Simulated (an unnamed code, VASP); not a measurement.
**One calculation of CeO2, two programs**

```
Ce O
1.0
     0.00000    2.71868    2.71868
     2.71868    0.00000    2.71868
     2.71868    2.71868    0.00000
Ce O
1 2
Direct
  0.00000 0.00000 0.00000
  0.25000 0.25000 0.25000
  0.75920 0.75920 0.74080
```

Alike in both runs: task single point; functional r2SCAN; k mesh 8 × 8 × 8; occupations gaussian, width 0.05 eV; no spin polarisation.

|  | VASP | unnamed code |
| --- | --- | --- |
| version | VASP 6.6.1 | unnamed code |
| potentials or method | VASP PAW PBE potentials, release 64 (Ce, O) | scalar-relativistic, plane waves, PAW |
| plane-wave cutoff (eV) | 520 | 500 |
| valence electrons in the cell | 24 | 24 |

```tsv
	VASP	unnamed code	unnamed code less VASP
gap on the k mesh at the Fermi level (eV)	2.14	2.18	+0.041
least direct gap on the mesh (eV)	2.27	2.31	+0.040
pressure (GPa)	-0.1	0.1	+0.24
traceless stress, the component that is largest in VASP (GPa)	0.26	0.26	-0.002
rms of the force components (eV/Å)	0.149	0.149	+0.0001
```

VASP's potentials were made for PBE, not for r2SCAN. Atom by atom the forces differ by 0.002 eV/Å (rms over components). The functional is the same, so the differences come from potentials, cutoffs and numerics.

Neither program's run includes spin-orbit coupling.

Run times:

- unnamed code: 10 s of wall time on 4 threads of an Arm Neoverse V2, started by `dft run input.yaml --threads 4 --pin off --max-ram 7168MiB --backend cpu --events-out ev --progress --plain --runs-dir out`.

Each run was timed once on a shared host, so it is rough. A time includes anything else that the run computed. The unnamed code was a development build.
